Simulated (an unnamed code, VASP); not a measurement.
## Cd: VASP beside the unnamed code

The input INCAR:

```
SYSTEM = Cd
  PREC = Accurate
  ENCUT = 520
  EDIFF = 1E-8
  ISMEAR = -1
  SIGMA = 0.03
  LREAL = .False.
  LASPH = .True.
  NELM = 60
  ALGO = Normal
  ISIF = 2
  LWAVE = .False.
  LCHARG = .False.
  GGA = PS
  LEFG = .True.
  NBANDS = 19
```

The input KPOINTS:

```
regular mesh
0
Gamma
  14 14 6
  0 0 0
```

File POSCAR:

```
Cd
1.0
    3.0164988615      0.0000000000      0.0000000000
   -1.5082494308      2.6123646446      0.0000000000
    0.0000000000      0.0000000000      6.0013675893
Cd
2
Direct
    0.3333333333      0.6666666667      0.2500000000
    0.6666666667      0.3333333333      0.7500000000
```

Input for the unnamed code:

```yaml
crystal:
  lattice:
    - [3.0164988615, 0.0, 0.0]
    - [-1.5082494308, 2.6123646446, 0.0]
    - [0.0, 0.0, 6.0013675893]
  atoms:
    - { symbol: Cd, position: [0.3333333333, 0.6666666667, 0.25] }
    - { symbol: Cd, position: [0.6666666667, 0.3333333333, 0.75] }
kpoints:
  mp_grid: { grid: [14, 14, 6] }
scf:
  occupations: { method: fermi_dirac, width: 0.03 }
hamiltonian:
  xc: pbesol
  pseudopotentials: { kind: paw }
output:
  forces: true
  stress: true
  eigenvalues: true
  efg: { contact_densities: true }
```

Change from the starting cell: volume scaled by 1.06, PAW files.

Alike in both runs: task electric field gradients; functional PBEsol; k mesh 14 × 14 × 6; occupations fermi-dirac, width 0.03 eV; no spin polarisation.

|  | VASP | unnamed code |
| --- | --- | --- |
| version | VASP 6.6.1 | unnamed code |
| potentials or method | VASP PAW PBE potentials, release 64 (Cd) | PAW with the unnamed code's default frozen-core files, scalar-relativistic |
| plane-wave cutoff (eV) | 520 | 420 |
| valence electrons in the cell | 24 | 40 |

|  | VASP | unnamed code | unnamed code less VASP |
| --- | --- | --- | --- |
| pressure (GPa) | -4.2 | -4.5 | -0.24 |
| traceless stress, the component that is largest in VASP (GPa) | 0.76 | 0.89 | +0.125 |
| size of Vzz on the site where it differs most (V/Å²) | 92.0 | 85.5 | -6.52 |

VASP's potentials were made for PBE, not for PBEsol. With one functional, cell and mesh, what is left measures potentials, basis and numerics. VASP's potentials hold 24 valence electrons a cell and the unnamed code's 40, so a difference there can come from the potentials and not from the codes.

Run times:

- unnamed code: 6.1 s of wall time on 1 thread of an Arm Neoverse V1, started by `dft run input.yaml --threads 1 --pin off --max-ram 2048MiB --backend cpu --events-out ev --progress --plain --runs-dir out`.

Each time is that of a single run on a shared host, so it is rough. A time includes anything else that the run computed. The unnamed code was a development build. These times show the scale of the cost.
